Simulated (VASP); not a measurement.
# V (Im-3m) in VASP: a series of runs

The runs below take V through single point, relaxation of cell and atoms, with PBE, r2SCAN.

All numbers are computed with VASP 6.6.1; they aren't measurements. Logs are shortened: lines on timing, memory, paths and dates and some standing lists are left out, and cuts for length are marked.

## (1) The cell of the first run

It takes space group Im-3m (No. 229, cubic). Conventional cell: a = 2.997 Å, b = 2.997 Å, c = 2.997 Å, α = 90.00°, β = 90.00°, γ = 90.00°. V (site symmetry m-3m) has 14 V at 2.60 to 3.00 Å within 3.4 Å.

## (2) Single point, PBE

Contents of INCAR:

```
  ALGO = Normal
  EDIFF = 1E-6
  ENCUT = 500
  GGA = PE
  GGA_COMPAT = False
  ISIF = 2
  ISMEAR = -1
  LASPH = True
  LCHARG = False
  LREAL = False
  LWAVE = False
  NBANDS = 12
  NELM = 120
  PREC = Accurate
  SIGMA = 0.05
```

Contents of KPOINTS:

```
k-points
0
Gamma
  18 18 18
```

Contents of POSCAR:

```
V
1.0
   -1.4984428758      1.4984428758      1.4984428758
    1.4984428758     -1.4984428758      1.4984428758
    1.4984428758      1.4984428758     -1.4984428758
V
1
Direct
    0.0000000000      0.0000000000      0.0000000000
```

Potentials or basis: VASP PAW PBE potentials, release 64 (V_sv).

On the command line:

```
$ cat potpaw_PBE.64/V_sv/POTCAR > POTCAR
$ mpirun -np 1 vasp_std > vasp.out
```

OUTCAR:

```text
EDIFF = 1E-6
   ENCUT = 500
   GGA = PE
   ISIF = 2
   ISMEAR = -1
   LASPH = True
   LREAL = False
   NELM = 120
   PREC = Accurate

 ion  position               nearest neighbor table
   1  0.000  0.000  0.000-

  LATTYP: Found a body centered cubic cell.
 ALAT       =     2.9968857516

  Lattice vectors:

 A1 = (  -1.4984428758,   1.4984428758,   1.4984428758)
 A2 = (   1.4984428758,  -1.4984428758,   1.4984428758)
 A3 = (   1.4984428758,   1.4984428758,  -1.4984428758)

Analysis of symmetry for initial positions (statically):
=====================================================================
 Subroutine PRICEL returns:
 Original cell was already a primitive cell.

 Routine SETGRP: Setting up the symmetry group for a
 body centered cubic supercell.

 Subroutine GETGRP returns: Found 48 space group operations
 (whereof 48 operations were pure point group operations)
 out of a pool of 48 trial point group operations.

The static configuration has the point symmetry O_h .

Analysis of symmetry for dynamics (positions and initial velocities):
=====================================================================
 Subroutine PRICEL returns:
 Original cell was already a primitive cell.

 Routine SETGRP: Setting up the symmetry group for a
 body centered cubic supercell.

 Subroutine GETGRP returns: Found 48 space group operations
 (whereof 48 operations were pure point group operations)
 out of a pool of 48 trial point group operations.

The dynamic configuration has the point symmetry O_h .

 Subroutine INISYM returns: Found 48 space group operations
 (whereof 48 operations are pure point group operations),
 and found     1 'primitive' translations

----------------------------------------------------------------------------------------

                                     Primitive cell

  volume of cell :      13.4580

  direct lattice vectors                    reciprocal lattice vectors
    -1.498442876  1.498442876  1.498442876     0.000000000  0.333679721  0.333679721
     1.498442876 -1.498442876  1.498442876     0.333679721  0.000000000  0.333679721
     1.498442876  1.498442876 -1.498442876     0.333679721  0.333679721  0.000000000

  length of vectors
     2.595379193  2.595379193  2.595379193     0.471894386  0.471894386  0.471894386

  position of ions in fractional coordinates (direct lattice)
     0.000000000  0.000000000  0.000000000

  ion indices of the primitive-cell ions
   primitive index   ion index
                 1           1

----------------------------------------------------------------------------------------

 KPOINTS: k-points

Automatic generation of k-mesh.
 Grid dimensions read from file:
 generate k-points for:   18   18   18

 Generating k-lattice:

  Cartesian coordinates                     Fractional coordinates (reciprocal lattice)
     0.000000000  0.018537762  0.018537762     0.055555556  0.000000000  0.000000000
     0.018537762  0.000000000  0.018537762     0.000000000  0.055555556  0.000000000
     0.018537762  0.018537762  0.000000000     0.000000000  0.000000000  0.055555556

  Length of vectors
     0.026216355  0.026216355  0.026216355

  Shift w.r.t. Gamma in fractional coordinates (k-lattice)
     0.000000000  0.000000000  0.000000000

 Subroutine IBZKPT returns following result:
 ===========================================

 Found    195 irreducible k-points:

 Following reciprocal coordinates:
            Coordinates               Weight
  0.000000  0.000000  0.000000      1.000000
  0.055556  0.000000  0.000000     12.000000
  0.111111  0.000000  0.000000     12.000000
  0.166667  0.000000  0.000000     12.000000
  0.222222  0.000000  0.000000     12.000000
  0.277778  0.000000  0.000000     12.000000
[... 16 lines left out ...]
  0.333333  0.111111  0.000000     48.000000
  0.388889  0.111111  0.000000     48.000000
 [... further k-points ...]
   k-points           NKPTS =    195   k-points in BZ     NKDIM =    195   number of bands    NBANDS=     12
   number of dos      NEDOS =    301   number of ions     NIONS =      1
   total plane-waves  NPLWV =   8000
   dimension x,y,z NGX =    20 NGY =   20 NGZ =   20
   dimension x,y,z NGXF=    40 NGYF=   40 NGZF=   40
   ions per type =               1
   NGX,Y,Z   is equivalent  to a cutoff of  12.81, 12.81, 12.81 a.u.
   NGXF,Y,Z  is equivalent  to a cutoff of  25.62, 25.62, 25.62 a.u.
 SYSTEM =  unknown system
   PREC   = accura    normal or accurate (medium, high low for compatibility)
   ISTART =      0    job   : 0-new  1-cont  2-samecut
   ICHARG =      2    charge: 1-file 2-atom 10-const
   ISPIN  =      1    spin polarized calculation?
   LNONCOLLINEAR =      F non collinear calculations
   LSORBIT =      F    spin-orbit coupling
   LASPH  =      T    aspherical Exc in radial PAW
   ENCUT  =  500.0 eV  36.75 Ry    6.06 a.u.   4.73  4.73  4.73*2*pi/ulx,y,z
   NELM   =    120;   NELMIN=  2; NELMDL= -5     # of ELM steps
   EDIFF  = 0.1E-05   stopping-criterion for ELM
   LREAL  =      F    real-space projection
   EDIFFG = 0.1E-04   stopping-criterion for IOM
   NSW    =      0    number of steps for IOM
   IBRION =     -1    ionic relax: 0-MD 1-quasi-New 2-CG
   NFREE  =      0    steps in history (QN), initial steepest desc. (CG)
   ISIF   =      2    stress and relaxation
   ISYM   =      2    0-nonsym 1-usesym 2-fastsym
   POTIM  = 0.5000    time-step for ionic-motion
   TEBEG  =    0.0;   TEEND  =   0.0 temperature during run
   PSTRESS=    0.0 pullay stress
   NELECT =      13.0000    total number of electrons
   NUPDOWN=      -1.0000    fix difference up-down
   EMIN   =  10.00;   EMAX   =-10.00  energy-range for DOS
   EFERMI =   0.00;   METHOD = LEGACY
   ISMEAR =    -1;   SIGMA  =   0.05  broadening in eV -4-tet -1-fermi 0-gaus
   EFERMI_NEDOS =   21; number of points for ismear=-14 and -15
   IALGO  =     38    algorithm
   IMIX   =      4    mixing-type and parameters
     AMIX     =   0.40;   BMIX     =  1.00
     AMIX_MAG =   1.60;   BMIX_MAG =  1.00
  volume/ion in A,a.u.               =      13.46        90.82
  Fermi-wavevector in a.u.,A,eV,Ry     =   1.618313  3.058167 35.632785  2.618936
  Thomas-Fermi vector in A             =   2.712596
   LORBIT       =      0    0 simple, 1 ext, 2 COOP (PROOUT), +10 PAW based schemes
   GGA     = PE    functional components
   LHFCALC =     F    Hartree Fock is set to
   AEXX    =    0.0000 exact exchange contribution
   IVDW    =     0    specifies the selected vdW correction
   LEPSILON=     F    determine dielectric tensor
   LRPA    =     F    only Hartree local field effects (RPA)
 non-spin polarized calculation
  energy-cutoff  :      500.00
  volume of cell :       13.46
 maximum number of plane-waves:       370
   NGX =  9   NGY =  9   NGZ =  9

 number of electron      12.9999990 magnetization

 Free energy of the ion-electron system (eV)
  ---------------------------------------------------
  ext. energy  EPLUGINS =         0.00000000
  ---------------------------------------------------
  free energy    TOTEN  =        -8.99920069 eV

  energy without entropy =       -8.98456671  energy(sigma->0) =       -8.99188370

 E-fermi :   9.7242     XC(G=0): -12.9087

 val. band max:        9.7224383383   @ k =  -0.3889   0.5000   0.0556
 cond. band min:       9.7302675786   @ k =  -0.3333   0.3333   0.0556
 fundamental gap:      0.0078292403
 Fermi energy:         9.7242475075

 k-point     1 :       0.0000    0.0000    0.0000
  band No.  band energies     occupation
      1     -53.9960      2.00000
      2     -27.2956      2.00000
      3     -27.2956      2.00000
      4     -27.2956      2.00000
      5       3.1297      2.00000
      6      10.1332      0.00056
      7      10.1332      0.00056
      8      10.1332      0.00056
      9      12.1452      0.00000
     10      12.1452      0.00000
     11      30.2116      0.00000
     12      30.2116      0.00000

 k-point     2 :       0.0556    0.0000    0.0000
  band No.  band energies     occupation
      1     -53.9901      2.00000
      2     -27.3242      2.00000
      3     -27.3044      2.00000
      4     -27.2960      2.00000
      5       3.2548      2.00000
      6      10.0797      0.00163
      7      10.1222      0.00070
      8      10.2222      0.00009
      9      12.0828      0.00000
     10      12.1486      0.00000
     11      29.9901      0.00000
     12      30.1949      0.00000

 k-point     3 :       0.1111    0.0000    0.0000
  band No.  band energies     occupation
      1     -53.9731      2.00000
      2     -27.4056      2.00000
      3     -27.3293      2.00000
      4     -27.2966      2.00000
      5       3.6200      2.00000
      6       9.9286      0.03301
      7      10.0721      0.00190
      8      10.4839      0.00000
      9      11.9383      0.00000
     10      12.1607      0.00000
     11      29.3212      0.00000
     12      30.0492      0.00000

 k-point     4 :       0.1667    0.0000    0.0000
  band No.  band energies     occupation
      1     -53.9470      2.00000
      2     -27.5290      2.00000
      3     -27.3673      2.00000
      4     -27.2975      2.00000
      5       4.1917      2.00000
      6       9.7052      1.18795
      7       9.9495      0.02187
      8      10.9014      0.00000
      9      11.8140      0.00000
     10      12.1862      0.00000
     11      28.2028      0.00000
     12      29.5803      0.00000

 k-point     5 :       0.2222    0.0000    0.0000
  band No.  band energies     occupation
      1     -53.9148      2.00000
      2     -27.6782      2.00000
      3     -27.4136      2.00000
      4     -27.2986      2.00000
      5       4.9037      2.00000
      6       9.4433      1.99277
      7       9.7721      0.55501
      8      11.4451      0.00000
      9      11.7908      0.00000
     10      12.2293      0.00000
     11      26.6987      0.00000
     12      28.7714      0.00000
[... 228 lines left out ...]
      1     -53.8698      2.00000
      2     -27.8551      2.00000
      3     -27.4713      2.00000
      4     -27.3347      2.00000
      5       5.9379      2.00000
      6       9.1580      1.99998
      7       9.4043      1.99668
      8      11.7011      0.00000
      9      12.3785      0.00000
     10      12.5212      0.00000
     11      25.0632      0.00000
     12      26.9726      0.00000

 k-point    22 :       0.2778    0.1111    0.0000
  band No.  band energies     occupation
      1     -53.8392      2.00000
      2     -27.9776      2.00000
      3     -27.5263      2.00000
      4     -27.3374      2.00000
      5       6.5070      2.00000
      6       8.9333      2.00000
      7       9.4854      1.98329
      8      11.8392      0.00000
      9      12.5008      0.00000
     10      13.1861      0.00000
     11      23.2890      0.00000
     12      26.1995      0.00000

 k-point    23 :       0.3333    0.1111    0.0000
  band No.  band energies     occupation
      1     -53.8141      2.00000
      2     -28.0759      2.00000
      3     -27.5718      2.00000
      4     -27.3393      2.00000
      5       6.7777      2.00000
      6       8.7688      2.00000
      7       9.8586      0.12740
      8      11.9875      0.00000
      9      12.5922      0.00000
     10      13.8689      0.00000
     11      21.6330      0.00000
     12      25.5845      0.00000

 k-point    24 :       0.3889    0.1111    0.0000
  band No.  band energies     occupation
      1     -53.7977      2.00000
      2     -28.1394      2.00000
      3     -27.6016      2.00000
      4     -27.3405      2.00000
      5       6.8369      2.00000
      6       8.6667      2.00000
      7      10.3038      0.00002
      8      12.0705      0.00000
      9      12.7125      0.00000
     10      14.4258      0.00000
     11      20.3610      0.00000
     12      25.1841      0.00000

 [... further k-points ...]

------------------------ aborting loop because EDIFF is reached ----------------------------------------

  FORCE on cell =-STRESS in cart. coord.  units (eV):
  Direction    XX          YY          ZZ          XY          YZ          ZX
  --------------------------------------------------------------------------------------
  -------------------------------------------------------------------------------------
  Total        0.0035799      0.0035799      0.0035799      0.0000000      0.0000000      0.0000000
  in kB        0.4261870      0.4261870      0.4261870      0.0000000      0.0000000      0.0000000
  external PRESSURE =       0.4261870 kB  Pullay stress =       0.0000000 kB

 VOLUME and BASIS-vectors are now :
 -----------------------------------------------------------------------------
  energy-cutoff  :      500.00
  volume of cell :       13.46
      direct lattice vectors                 reciprocal lattice vectors
    -1.498442876  1.498442876  1.498442876     0.000000000  0.333679721  0.333679721
     1.498442876 -1.498442876  1.498442876     0.333679721  0.000000000  0.333679721
     1.498442876  1.498442876 -1.498442876     0.333679721  0.333679721  0.000000000

 POSITION                                       TOTAL-FORCE (eV/Angst)
 -----------------------------------------------------------------------------------
      0.00000      0.00000      0.00000         0.000000     -0.000000      0.000000
 -----------------------------------------------------------------------------------
    total drift:                                0.000000     -0.000000      0.000000

  FREE ENERGIE OF THE ION-ELECTRON SYSTEM (eV)
  ---------------------------------------------------
  free  energy   TOTEN  =        -8.9992006933 eV

  energy  without entropy=       -8.9845667087  energy(sigma->0) =       -8.99188370
```

It took 15 s on 1 thread of Intel Xeon 8481C, shared host; peak memory 0.15 GiB.

What came out:

```yaml
Free_energy: -8.9992 eV
Pressure: 0.0 GPa
Band_gap_on_the_k_mesh: zero (an odd number of electrons rules out a gap without spin polarisation)
```

(Continued in part 2 of 2.)

The gap in the log of VASP goes by the Fermi energy; the results here count the filled bands.